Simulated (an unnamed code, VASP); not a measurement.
# One calculation of Ca, two programs

INCAR

```
PREC     = Accurate       # precision mode
ENCUT    = 520            # plane-wave cutoff, eV
EDIFF    = 1E-6           # SCF threshold, eV
ISMEAR   = -1             # smearing method
SIGMA    = 0.08           # smearing width, eV
LREAL    = F              # projectors in reciprocal space
LASPH    = T              # aspherical terms in the spheres
NELM     = 80             # most SCF steps
ALGO     = Normal         # electronic algorithm
ISIF     = 2              # what is computed and relaxed
LWAVE    = F              # write WAVECAR
LCHARG   = T              # write CHGCAR
GGA      = PE             # functional
LELF     = T              # ELF
LVHAR    = T            
NBANDS   = 11             # bands
```

KPOINTS

```
Automatic mesh
0
Gamma
  13 13 13
```

POSCAR

```
Ca
1.0
   -2.1460735952      2.1460735952      2.1460735952
    2.1460735952     -2.1460735952      2.1460735952
    2.1460735952      2.1460735952     -2.1460735952
Ca
1
Direct
    0.0000000000      0.0000000000      0.0000000000
```

Input for the unnamed code:

```yaml
crystal:
  lattice:
    - [-2.1460735952, 2.1460735952, 2.1460735952]
    - [2.1460735952, -2.1460735952, 2.1460735952]
    - [2.1460735952, 2.1460735952, -2.1460735952]
  atoms:
    - { symbol: Ca, position: [0.0, 0.0, 0.0] }
kpoints:
  mp_grid: { grid: [13, 13, 13] }
scf:
  occupations: { method: fermi_dirac, width: 0.08 }
hamiltonian:
  xc: pbe
  pseudopotentials: { kind: all_electron, lapw: { basis_error: 0.001 } }
output:
  forces: true
  stress: true
  eigenvalues: true
```

Change from the starting cell: volume scaled by 0.9405.

Alike in both runs: task single point; functional PBE; k mesh 13 × 13 × 13; occupations fermi-dirac, width 0.08 eV; no spin polarisation.

|  | VASP | unnamed code |
| --- | --- | --- |
| version | VASP 6.6.1 | unnamed code |
| potentials or method | VASP PAW PBE potentials, release 64 (Ca_sv), cutoff 520 eV | all-electron LAPW, scalar-relativistic |

```tsv
	VASP	unnamed code	unnamed code less VASP
pressure (GPa)	1.2	1.2	-0.02
```

The unnamed code ran all-electron here, and VASP with PAW potentials.
